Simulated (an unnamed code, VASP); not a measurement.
**SnGe2: VASP beside the unnamed code**

```
Sn Ge
1.0
    -2.72350    2.72350    4.51842
     2.72350   -2.72350    4.51842
     2.72350    2.72350   -4.51842
Sn Ge
2 4
Direct
  0.92501 0.42501 0.50000
  0.57499 0.07499 0.50000
  0.25000 0.75000 0.50000
  0.68750 0.68750 0.00000
  0.31250 0.31250 0.00000
  0.00000 0.00000 0.00000
```

Alike in both runs: task relaxation of cell and atoms; functional PBE; k mesh 10 × 10 × 10; occupations gaussian, width 0.1 eV; no spin polarisation.

```csv
,VASP,unnamed code
version,VASP 6.6.1,unnamed code
potentials or method,"VASP PAW PBE potentials, release 64 (Sn_d, Ge_d)","scalar-relativistic, plane waves, PAW"
plane-wave cutoff (eV),600,420
valence electrons in the cell,84,84
```

```csv
,VASP,unnamed code,unnamed code less VASP
"gap on the k mesh at the Fermi level, each at its own relaxed structure (eV)",none,none,-
relaxed volume (Å³/atom),22.40,22.37,-0.028
relaxed length of the cell vector where the two differ most in proportion (Å),5.947,5.945,-0.0022
```

A gap of «none» marks a metal or a gap that the smearing closes.

How long it took:

|  | VASP | unnamed code |
| --- | --- | --- |
| wall time | not given | 11 min |
| run on | 4 cores (one MPI rank each) | 1 thread |
| processor | virtual AMD Turin | Intel Xeon at 2.5 GHz (Skylake/Cascade Lake) |
| launch command | `mpirun -np 4 vasp_std > vasp.out` | `dft run input.yaml --threads 1 --pin off --max-ram 2560MiB --backend cpu --events-out ev --progress --plain --runs-dir out` |

Each time is that of a single run on a shared host, so it is rough. The unnamed code's time covers its whole relaxation, of 5 steps. The unnamed code was a development build.
